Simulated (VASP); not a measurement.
# AlGa2N2 (I4/mmm) in VASP: a series of runs

Runs on AlGa2N2. Level: PBE. Tasks: single point.

Everything below comes from runs of VASP 6.6.1. Logs are shortened: lines on timing, memory, paths and dates and some standing lists are left out, and cuts for length are marked.

**1. The cell of the first run**

Symmetry: I4/mmm, No. 139, tetragonal system. The conventional cell has a = 3.457 Å, b = 3.457 Å, c = 11.969 Å, α = 90.00°, β = 90.00°, γ = 90.00°. Al (site symmetry 4/mmm) has 10 Ga at 3.15 to 4.00 Å and 8 N at 3.46 Å and 4 Al at 3.46 Å within 4.1 Å. Within 2.6 Å of Ga (site symmetry 4mm) lie 4 N at 2.00 Å. Within 2.6 Å of N (site symmetry -4m2) lie 4 Ga at 2.00 Å and 4 N at 2.44 Å.

The cell was generated, and may not be a known phase.

**2. Single point, PBE**

INCAR

```
SYSTEM = AlGa2N2
PREC = Accurate
ENCUT = 520
EDIFF = 1E-6
ISMEAR = 0
SIGMA = 0.1
LREAL = .FALSE.
LASPH = .TRUE.
NELM = 100
ALGO = Normal
ISIF = 2
LWAVE = .FALSE.
LCHARG = .FALSE.
GGA = PE
NBANDS = 28
```

KPOINTS

```
regular mesh
0
G
  8 8 8
  0 0 0
```

POSCAR

```
AlGa2N2
1.0
   -1.7283015300      1.7283015300      5.9843001800
    1.7283015300     -1.7283015300      5.9843001800
    1.7283015300      1.7283015300     -5.9843001800
Al Ga N
1 2 2
Direct
    0.0000000000      0.0000000000      0.0000000000
    0.3339713800      0.3339713800      0.0000000000
    0.6660286200      0.6660286200      0.0000000000
    0.7500000000      0.2500000000      0.5000000000
    0.2500000000      0.7500000000      0.5000000000
```

Potentials or basis: VASP PAW PBE potentials, release 64 (Al, Ga_d, N).

Launch:

```
cat potpaw_PBE.64/Al/POTCAR potpaw_PBE.64/Ga_d/POTCAR potpaw_PBE.64/N/POTCAR > POTCAR
mpirun -np 1 vasp_std > vasp.out
```

OUTCAR:

```text
SYSTEM = AlGa2N2
   PREC = Accurate
   ENCUT = 520
   EDIFF = 1E-6
   ISMEAR = 0
   LREAL = .FALSE.
   LASPH = .TRUE.
   NELM = 100
   ISIF = 2
   GGA = PE

 ion  position               nearest neighbor table
   1  0.000  0.000  0.000-
   2  0.334  0.334  0.000-   4 2.00   5 2.00   5 2.00   4 2.00
   3  0.666  0.666  0.000-   5 2.00   4 2.00   4 2.00   5 2.00
   4  0.750  0.250  0.500-   2 2.00   3 2.00   2 2.00   3 2.00
   5  0.250  0.750  0.500-   2 2.00   3 2.00   2 2.00   3 2.00

  LATTYP: Found a body centered tetragonal cell.
 ALAT       =     3.4566030600
 C/A-ratio  =     3.4625324783

  Lattice vectors:

 A1 = (  -1.7283015300,   1.7283015300,   5.9843001800)
 A2 = (   1.7283015300,  -1.7283015300,   5.9843001800)
 A3 = (   1.7283015300,   1.7283015300,  -5.9843001800)

Analysis of symmetry for initial positions (statically):
=====================================================================
 Subroutine PRICEL returns:
 Original cell was already a primitive cell.

 Routine SETGRP: Setting up the symmetry group for a
 body centered tetragonal supercell.

 Subroutine GETGRP returns: Found 16 space group operations
 (whereof 16 operations were pure point group operations)
 out of a pool of 16 trial point group operations.

The static configuration has the point symmetry D_4h.

Analysis of symmetry for dynamics (positions and initial velocities):
=====================================================================
 Subroutine PRICEL returns:
 Original cell was already a primitive cell.

 Routine SETGRP: Setting up the symmetry group for a
 body centered tetragonal supercell.

 Subroutine GETGRP returns: Found 16 space group operations
 (whereof 16 operations were pure point group operations)
 out of a pool of 16 trial point group operations.

The dynamic configuration has the point symmetry D_4h.

 Subroutine INISYM returns: Found 16 space group operations
 (whereof 16 operations are pure point group operations),
 and found     1 'primitive' translations

----------------------------------------------------------------------------------------

                                     Primitive cell

  volume of cell :      71.5010

  direct lattice vectors                    reciprocal lattice vectors
    -1.728301530  1.728301530  5.984300180     0.000000000  0.289301370  0.083551958
     1.728301530 -1.728301530  5.984300180     0.289301370  0.000000000  0.083551958
     1.728301530  1.728301530 -5.984300180     0.289301370  0.289301370  0.000000000

  length of vectors
     6.464201498  6.464201498  6.464201498     0.301124911  0.301124911  0.409133921

  position of ions in fractional coordinates (direct lattice)
     0.000000000  0.000000000  0.000000000
     0.333971380  0.333971380  0.000000000
     0.666028620  0.666028620  0.000000000
     0.750000000  0.250000000  0.500000000
     0.250000000  0.750000000  0.500000000

  ion indices of the primitive-cell ions
   primitive index   ion index
                 1           1
                 2           2
                 3           3
                 4           4
                 5           5

----------------------------------------------------------------------------------------

 KPOINTS: regular mesh

Automatic generation of k-mesh.
 Grid dimensions read from file:
 generate k-points for:    8    8    8

 Generating k-lattice:

  Cartesian coordinates                     Fractional coordinates (reciprocal lattice)
     0.000000000  0.036162671  0.010443995     0.125000000  0.000000000 -0.000000000
     0.036162671  0.000000000  0.010443995     0.000000000  0.125000000 -0.000000000
     0.036162671  0.036162671  0.000000000     0.000000000  0.000000000  0.125000000

  Length of vectors
     0.037640614  0.037640614  0.051141740

  Shift w.r.t. Gamma in fractional coordinates (k-lattice)
     0.000000000  0.000000000  0.000000000

 Subroutine IBZKPT returns following result:
 ===========================================

 Found     59 irreducible k-points:

 Following reciprocal coordinates:
            Coordinates               Weight
  0.000000  0.000000  0.000000      1.000000
  0.125000  0.000000  0.000000      8.000000
  0.250000  0.000000  0.000000      8.000000
  0.375000 -0.000000  0.000000      8.000000
  0.500000  0.000000  0.000000      4.000000
  0.125000  0.125000  0.000000      8.000000
[... 16 lines left out ...]
  0.250000  0.125000  0.125000     16.000000
  0.375000  0.125000  0.125000      8.000000
 [... further k-points ...]
   k-points           NKPTS =     59   k-points in BZ     NKDIM =     59   number of bands    NBANDS=     28
   number of dos      NEDOS =    301   number of ions     NIONS =      5
   total plane-waves  NPLWV = 110592
   dimension x,y,z NGX =    48 NGY =   48 NGZ =   48
   dimension x,y,z NGXF=    96 NGYF=   96 NGZF=   96
   ions per type =               1   2   2
   NGX,Y,Z   is equivalent  to a cutoff of  12.34, 12.34, 12.34 a.u.
   NGXF,Y,Z  is equivalent  to a cutoff of  24.69, 24.69, 24.69 a.u.
 SYSTEM =  AlGa2N2
   PREC   = accura    normal or accurate (medium, high low for compatibility)
   ISTART =      0    job   : 0-new  1-cont  2-samecut
   ICHARG =      2    charge: 1-file 2-atom 10-const
   ISPIN  =      1    spin polarized calculation?
   LNONCOLLINEAR =      F non collinear calculations
   LSORBIT =      F    spin-orbit coupling
   LASPH  =      T    aspherical Exc in radial PAW
   ENCUT  =  520.0 eV  38.22 Ry    6.18 a.u.  12.02 12.02 12.02*2*pi/ulx,y,z
   NELM   =    100;   NELMIN=  2; NELMDL= -5     # of ELM steps
   EDIFF  = 0.1E-05   stopping-criterion for ELM
   LREAL  =      F    real-space projection
   EDIFFG = 0.1E-04   stopping-criterion for IOM
   NSW    =      0    number of steps for IOM
   IBRION =     -1    ionic relax: 0-MD 1-quasi-New 2-CG
   NFREE  =      0    steps in history (QN), initial steepest desc. (CG)
   ISIF   =      2    stress and relaxation
   ISYM   =      2    0-nonsym 1-usesym 2-fastsym
   POTIM  = 0.5000    time-step for ionic-motion
   TEBEG  =    0.0;   TEEND  =   0.0 temperature during run
   PSTRESS=    0.0 pullay stress
   NELECT =      39.0000    total number of electrons
   NUPDOWN=      -1.0000    fix difference up-down
   EMIN   =  10.00;   EMAX   =-10.00  energy-range for DOS
   EFERMI =   0.00;   METHOD = LEGACY
   ISMEAR =     0;   SIGMA  =   0.10  broadening in eV -4-tet -1-fermi 0-gaus
   EFERMI_NEDOS =   21; number of points for ismear=-14 and -15
   IALGO  =     38    algorithm
   IMIX   =      4    mixing-type and parameters
     AMIX     =   0.40;   BMIX     =  1.00
     AMIX_MAG =   1.60;   BMIX_MAG =  1.00
  volume/ion in A,a.u.               =      14.30        96.50
  Fermi-wavevector in a.u.,A,eV,Ry     =   1.337598  2.527693 24.343109  1.789168
  Thomas-Fermi vector in A             =   2.466134
   LORBIT       =      0    0 simple, 1 ext, 2 COOP (PROOUT), +10 PAW based schemes
   GGA     = PE    functional components
   LHFCALC =     F    Hartree Fock is set to
   AEXX    =    0.0000 exact exchange contribution
   IVDW    =     0    specifies the selected vdW correction
   LEPSILON=     F    determine dielectric tensor
   LRPA    =     F    only Hartree local field effects (RPA)
 non-spin polarized calculation
 Gauss-broadening in eV      SIGMA  =   0.10
  energy-cutoff  :      520.00
  volume of cell :       71.50
 maximum number of plane-waves:      1950
   NGX = 23   NGY = 23   NGZ = 23

 number of electron      38.9999997 magnetization

 Free energy of the ion-electron system (eV)
  ---------------------------------------------------
  ext. energy  EPLUGINS =         0.00000000
  ---------------------------------------------------
  free energy    TOTEN  =       -22.16239635 eV

  energy without entropy =      -22.14372876  energy(sigma->0) =      -22.15306256

 E-fermi :   5.6392     XC(G=0): -10.7127

 val. band max:        5.6343013555   @ k =  -0.2500   0.1250   0.0000
 cond. band min:       5.6460431533   @ k =   0.3750   0.2500   0.1250
 fundamental gap:      0.0117417977
 Fermi energy:         5.6391576800

 k-point     1 :       0.0000    0.0000    0.0000
  band No.  band energies     occupation
      1     -11.7596      2.00000
      2      -9.8536      2.00000
      3      -9.0526      2.00000
      4      -9.0526      2.00000
      5      -8.9683      2.00000
      6      -8.9615      2.00000
[... 20 lines left out ...]
     27      14.3349      0.00000
     28      14.3349      0.00000

 k-point     2 :       0.1250    0.0000    0.0000
  band No.  band energies     occupation
      1     -11.6430      2.00000
      2      -9.8830      2.00000
      3      -9.0477      2.00000
      4      -9.0372      2.00000
      5      -8.9576      2.00000
      6      -8.9462      2.00000
[... 20 lines left out ...]
     27      13.3602      0.00000
     28      14.2436      0.00000

 k-point     3 :       0.2500    0.0000    0.0000
  band No.  band energies     occupation
      1     -11.3204      2.00000
      2      -9.9799      2.00000
      3      -9.0330      2.00000
      4      -9.0000      2.00000
      5      -8.9243      2.00000
      6      -8.9010      2.00000
[... 20 lines left out ...]
     27      14.2072      0.00000
     28      14.9011      0.00000

 k-point     4 :       0.3750   -0.0000    0.0000
  band No.  band energies     occupation
      1     -10.8810      2.00000
      2     -10.1642      2.00000
      3      -9.0095      2.00000
      4      -8.9597      2.00000
      5      -8.9375      2.00000
      6      -8.9084      2.00000
[... 578 lines left out ...]
     27      13.8030      0.00000
     28      14.8948      0.00000

 k-point    23 :       0.2500    0.1250    0.1250
  band No.  band energies     occupation
      1     -10.6313      2.00000
      2     -10.1560      2.00000
      3      -8.9581      2.00000
      4      -8.9158      2.00000
      5      -8.8979      2.00000
      6      -8.8647      2.00000
[... 20 lines left out ...]
     27      13.9215      0.00000
     28      14.5065      0.00000

 k-point    24 :       0.3750    0.1250    0.1250
  band No.  band energies     occupation
      1     -10.3476      2.00000
      2     -10.3470      2.00000
      3      -8.9300      2.00000
      4      -8.9267      2.00000
      5      -8.8855      2.00000
      6      -8.8831      2.00000
[... 20 lines left out ...]
     27      13.9371      0.00000
     28      14.7867      0.00000

 [... further k-points ...]

------------------------ aborting loop because EDIFF is reached ----------------------------------------

  FORCE on cell =-STRESS in cart. coord.  units (eV):
  Direction    XX          YY          ZZ          XY          YZ          ZX
  --------------------------------------------------------------------------------------
  -------------------------------------------------------------------------------------
  Total        5.7612951      5.7612951     -0.4628255      0.0000000      0.0000000     -0.0000000
  in kB      129.0976433    129.0976433    -10.3708757      0.0000000      0.0000000     -0.0000000
  external PRESSURE =      82.6081370 kB  Pullay stress =       0.0000000 kB

 VOLUME and BASIS-vectors are now :
 -----------------------------------------------------------------------------
  energy-cutoff  :      520.00
  volume of cell :       71.50
      direct lattice vectors                 reciprocal lattice vectors
    -1.728301530  1.728301530  5.984300180     0.000000000  0.289301370  0.083551958
     1.728301530 -1.728301530  5.984300180     0.289301370  0.000000000  0.083551958
     1.728301530  1.728301530 -5.984300180     0.289301370  0.289301370  0.000000000

 POSITION                                       TOTAL-FORCE (eV/Angst)
 -----------------------------------------------------------------------------------
      0.00000      0.00000      0.00000        -0.000000     -0.000000     -0.000000
      0.00000      0.00000      3.99717         0.000000      0.000000      0.003905
      0.00000      0.00000      7.97143        -0.000000     -0.000000     -0.003905
     -0.00000      1.72830      2.99215        -0.000000     -0.000000     -0.000000
      1.72830     -0.00000      2.99215        -0.000000     -0.000000     -0.000000
 -----------------------------------------------------------------------------------
    total drift:                                0.000000      0.000000      0.000000

  FREE ENERGIE OF THE ION-ELECTRON SYSTEM (eV)
  ---------------------------------------------------
  free  energy   TOTEN  =       -22.1623963512 eV

  energy  without entropy=      -22.1437287642  energy(sigma->0) =      -22.15306256
```

Wall time 11 min (1 thread of Intel Xeon 8259CL, shared host); peak memory 0.35 GiB.

What came out:

| Item | Value |
| --- | --- |
| Free energy | -22.1624 eV |
| Pressure | 8.3 GPa |
| Largest force | 0.004 eV/Å |
| Band gap on the k mesh | zero (an odd number of electrons rules out a gap without spin polarisation) |

Forces on the atoms (eV/Å):
```
Al   0.000  0.000  0.000
Ga   0.000  0.000  0.004
Ga   0.000  0.000 -0.004
N    0.000  0.000  0.000
N    0.000  0.000  0.000
```

Stress tensor (GPa, compression positive):
```
12.91  0.00  0.00
 0.00 12.91  0.00
 0.00  0.00 -1.04
```

Caveat: the stress differs along the axes, from -1 to 13 GPa.

**3. Single point, PBE, collinear spin, ferromagnetic start**

This run uses another cell than the first one, of 12.79 Å³/atom.

INCAR

```
SYSTEM = AlGa2N2
PREC = Accurate
ENCUT = 520
EDIFF = 1E-6
ISMEAR = 0
SIGMA = 0.1
LREAL = .FALSE.
LASPH = .TRUE.
NELM = 150
ALGO = Normal
ISIF = 2
LWAVE = .FALSE.
LCHARG = .TRUE.
ISPIN = 2
MAGMOM = 0 0 0 1 1
LORBIT = 11
GGA = PE
LELF = .TRUE.
LVHAR = .TRUE.
NBANDS = 32
```

KPOINTS

```
regular mesh
0
G
  6 6 6
  0 0 0
```

POSCAR

```
AlGa2N2
1.0
   -1.9510928904      1.9510928904      4.1983109762
    1.9510928904     -1.9510928904      4.1983109762
    1.9510928904      1.9510928904     -4.1983109762
Al Ga N
1 2 2
Direct
    0.0000000000      0.0000000000      0.0000000000
    0.3421427943      0.3421427943      0.0000000000
    0.6578572057      0.6578572057      0.0000000000
    0.7500000000      0.2500000000      0.5000000000
    0.2500000000      0.7500000000      0.5000000000
```

Potentials or basis: VASP PAW PBE potentials, release 64 (Al, Ga_d, N).

Launch:

```
cat potpaw_PBE.64/Al/POTCAR potpaw_PBE.64/Ga_d/POTCAR potpaw_PBE.64/N/POTCAR > POTCAR
mpirun -np 1 vasp_std > vasp.out
```

Run time: 6 min. Hardware: 1 thread of Intel Xeon 8259CL, shared host; peak memory 0.3 GiB.

It converged, with:

| Quantity | Value |
| --- | --- |
| Free energy | -23.4406 eV |
| Pressure | 0.3 GPa |
| Largest force | 0.092 eV/Å |
| Net moment | 0.00 μB per cell |
| Valence electrons inside the program's atomic spheres | Al 0.72; Ga 11.65; N 3.61 |

Forces in eV/Å, atoms in the order of the input:
```
Al   0.000  0.000  0.000
Ga   0.000  0.000  0.092
Ga   0.000  0.000 -0.092
N    0.000  0.000  0.000
N    0.000  0.000  0.000
```

Stress tensor (GPa, compression positive):
```
 0.53  0.00  0.00
 0.00  0.53  0.00
 0.00  0.00 -0.11
```

Levels at points of the mesh, in eV from the Fermi level:
Spin up:
| k point | band 16 | band 17 | band 18 | band 19 | band 20 | band 21 | band 22 | band 23 |
| --- | --- | --- | --- | --- | --- | --- | --- | --- |
| (0.00, 0.00, 0.00) | -4.83 | -1.50 | -1.02 | -1.02 | 0.07 | 1.01 | 1.72 | 1.72 |
| (0.50, 0.00, 0.00) | -3.83 | -3.35 | -3.20 | -0.30 | 0.19 | 4.16 | 4.29 | 4.69 |
| (0.50, 0.50, 0.00) | -3.54 | -2.71 | -0.27 | 0.16 | 0.34 | 0.36 | 2.51 | 3.63 |
| (0.50, 0.50, 0.50) | -1.50 | -0.88 | -0.88 | -0.83 | 0.96 | 1.06 | 4.13 | 4.13 |
Spin down:
| k point | band 17 | band 18 | band 19 | band 20 | band 21 | band 22 |
| --- | --- | --- | --- | --- | --- | --- |
| (0.00, 0.00, 0.00) | -1.50 | -1.02 | -1.02 | 0.07 | 1.01 | 1.72 |
| (0.50, 0.00, 0.00) | -3.35 | -3.20 | -0.30 | 0.19 | 4.16 | 4.29 |
| (0.50, 0.50, 0.00) | -2.71 | -0.27 | 0.16 | 0.34 | 0.36 | 2.51 |
| (0.50, 0.50, 0.50) | -0.88 | -0.88 | -0.83 | 0.96 | 1.06 | 4.13 |

**4. Single point, PBE**

This run uses another cell than the first one, of 12.76 Å³/atom.

INCAR

```
PREC     = Accurate       # precision mode
ENCUT    = 520            # plane-wave cutoff, eV
EDIFF    = 1E-6           # SCF threshold, eV
ISMEAR   = 0              # smearing method
SIGMA    = 0.1            # smearing width, eV
LREAL    = F              # projectors in reciprocal space
LASPH    = T              # aspherical terms in the spheres
NELM     = 80             # most SCF steps
ALGO     = Normal         # electronic algorithm
ISIF     = 2              # what is computed and relaxed
LWAVE    = F              # write WAVECAR
LCHARG   = F              # write CHGCAR
GGA      = PE             # functional
NBANDS   = 28             # bands
```

KPOINTS

```
Automatic mesh
0
Gamma
  14 14 14
```

POSCAR

```
AlGa2N2
1.0
   -1.9563361191      1.9563361191      4.1677759336
    1.9563361191     -1.9563361191      4.1677759336
    1.9563361191      1.9563361191     -4.1677759336
Al Ga N
1 2 2
Direct
    0.0000000000      0.0000000000      0.0000000000
    0.3421320136      0.3421320136      0.0000000000
    0.6578679864      0.6578679864      0.0000000000
    0.7500000000      0.2500000000      0.5000000000
    0.2500000000      0.7500000000      0.5000000000
```

Launch:

```
cat potpaw_PBE.64/Al/POTCAR potpaw_PBE.64/Ga_d/POTCAR potpaw_PBE.64/N/POTCAR > POTCAR
mpirun -np 1 vasp_std > vasp.out
```

Wall time 23 min (1 thread of Intel Xeon 8259CL, shared host); peak memory 0.5 GiB.

It converged, with:

- Free energy: -23.4414 eV
- Pressure: 0.3 GPa
- Largest force: 0.029 eV/Å
- Band gap on the k mesh: zero (an odd number of electrons rules out a gap without spin polarisation)

Forces on the atoms (eV/Å):
```
Al   0.000  0.000  0.000
Ga   0.000  0.000  0.029
Ga   0.000  0.000 -0.029
N    0.000  0.000  0.000
N    0.000  0.000  0.000
```

Stress tensor (GPa, compression positive):
```
0.37 0.00 0.00
0.00 0.37 0.00
0.00 0.00 0.06
```

Levels at points of the mesh, in eV from the Fermi level:
```csv
k point,band 16,band 17,band 18,band 19,band 20,band 21,band 22,band 23,band 24,band 25
"(0.00, 0.00, 0.00)",-4.82,-1.56,-1.08,-1.08,-0.05,0.90,1.66,1.66,3.93,6.24
"(0.50, 0.00, 0.00)",-3.88,-3.41,-3.25,-0.30,0.21,4.13,4.24,4.72,4.98,5.30
"(0.50, 0.50, 0.00)",-3.61,-2.70,-0.25,0.16,0.28,0.30,2.55,3.68,6.21,6.98
"(0.50, 0.50, 0.50)",-1.63,-0.93,-0.93,-0.86,0.92,1.09,4.12,4.12,6.31,6.37
```

**5. Summary**

| spin | cell | k mesh | gap on the mesh (eV) | pressure (GPa) | largest force (eV/Å) |
| --- | --- | --- | --- | --- | --- |
| off | a = 6.464 Å, angles 149.0, 149.0, 44.4°, 5 atoms, atomic positions A | 8 × 8 × 8 | none | 8.3 | - |
| collinear, ferromagnetic start | a = 5.024 Å, angles 134.3, 134.3, 66.6°, 5 atoms, atomic positions B | 6 × 6 × 6 | none | 0.3 | 0.09 |
| off | a = 5.002 Å, angles 134.0, 134.0, 67.2°, 5 atoms, atomic positions B | 14 × 14 × 14 | none | 0.3 | 0.03 |

Alike in all rows: task single point; level PBE; potentials or basis VASP PAW PBE potentials, release 64 (Al, Ga_d, N); cutoff (eV) 520; smearing gaussian 0.1 eV.

Caveats: the stress differs along the axes, from -1 to 13 GPa (at least some runs).

Absolute energies hang on the potentials; compare differences alone.

The gap in the log of VASP goes by the Fermi energy; the results here count the filled bands.